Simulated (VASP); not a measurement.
Here is a VASP 6.6.1 calculation.

File INCAR:

```
PREC     = Accurate       # precision mode
ENCUT    = 600            # plane-wave cutoff, eV
EDIFF    = 1E-6           # SCF threshold, eV
ISMEAR   = -1             # smearing method
SIGMA    = 0.03           # smearing width, eV
LREAL    = F              # projectors in reciprocal space
LASPH    = T              # aspherical terms in the spheres
NELM     = 60             # most SCF steps
ALGO     = Normal         # electronic algorithm
ISIF     = 3              # what is computed and relaxed
LWAVE    = F              # write WAVECAR
LCHARG   = F              # write CHGCAR
GGA      = PS             # functional
IBRION   = 2              # ionic algorithm
NSW      = 100            # ionic steps
EDIFFG   = -0.01          # ionic threshold
```

File KPOINTS:

```
regular mesh
0
Gamma
  4 4 2
```

Contents of POSCAR:

```
NaLaTe2
1.0
    4.7625968094      0.0000000000      0.0000000000
    0.0000000000      4.7625968094      0.0000000000
    0.0000000000      0.0000000000     13.4706580000
Na Te La
2 4 2
Direct
    0.5000000000      0.0000000000      0.8750000000
    0.0000000000      0.5000000000      0.1250000000
    0.5000000000      0.0000000000      0.1250000000
    0.0000000000      0.5000000000      0.3750000000
    0.5000000000      0.0000000000      0.6250000000
    0.0000000000      0.5000000000      0.8750000000
    0.5000000000      0.0000000000      0.3750000000
    0.0000000000      0.5000000000      0.6250000000
```

Potentials or basis: VASP PAW PBE potentials, release 64 (Na_pv, Te, La).

Launch:

```sh
$ cat potpaw_PBE.64/Na_pv/POTCAR potpaw_PBE.64/Te/POTCAR potpaw_PBE.64/La/POTCAR > POTCAR
$ mpirun -np 1 vasp_std > vasp.out
```

(1) What does it give for the band gap on the k mesh?

(2) Predict the space group after relaxing (to 0.1 Å).

(3) Predict the relaxed volume.

Answers

(1) zero (bands 30 and 31 overlap by 0.09 eV).

(2) P4/nmm (No. 129).

(3) 33.96 Å³/atom.

Caveat: semilocal functionals underestimate gaps, and a narrow one can read as zero; the PAW data sets were made with another functional, which shifts forces and pressure a little; spin-orbit coupling is left out, which moves the levels of the heavy elements.

Cost: the PBEsol cell relaxation behind this (8 atoms in its input) took 53 min of wall time on one MPI rank of Intel Xeon Platinum 8488C (Sapphire Rapids). The host was shared with other jobs.
